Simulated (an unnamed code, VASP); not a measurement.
SiC3: VASP beside the unnamed code

```xyz
4
Lattice="2.6962 0.0000 0.0000 -1.3481 2.3350 0.0000 0.0000 0.0000 8.5198" Properties=species:S:1:pos:R:3 pbc="T T T"
Si    0.0000    1.5567    0.0000
C     0.0000    1.5567    4.2599
C     1.3481    0.7783    2.1299
C     1.3481    0.7783    6.3898
```

Alike in both runs: task relaxation of cell and atoms; functional PBE; k mesh 6 × 6 × 2; occupations gaussian, width 0.1 eV; no spin polarisation.

|  | VASP | unnamed code |
| --- | --- | --- |
| version | VASP 6.6.1 | unnamed code |
| potentials or method | VASP PAW PBE potentials, release 64 (Si, C), cutoff 600 eV | scalar-relativistic, plane waves, PAW |
| valence electrons in the cell | 16 | 16 |

```tsv
	VASP	unnamed code	unnamed code less VASP
gap on the k mesh at the Fermi level, each at its own relaxed structure (eV)	none	none	-
relaxed volume (Å³/atom)	7.56	7.58	+0.018
relaxed cell length with the largest relative difference (Å)	4.694	4.698	+0.0041
```

A gap of «none» marks a metal or a gap that the smearing closes.

The k mesh is coarse, so the values compare programs but aren't converged. Noted on VASP's run: the volume moved by over 15 %.

Run times:

- unnamed code: 26 s of wall time on 1 thread of an Intel Xeon at 2.7 GHz, started by `dft run input.yaml --threads 1 --pin off --max-ram 2560MiB --backend cpu --events-out ev --progress --plain --runs-dir out`.

Each run was timed once on a shared host, so it is rough. The unnamed code's time covers its whole relaxation, of 16 steps. The unnamed code was a development build.
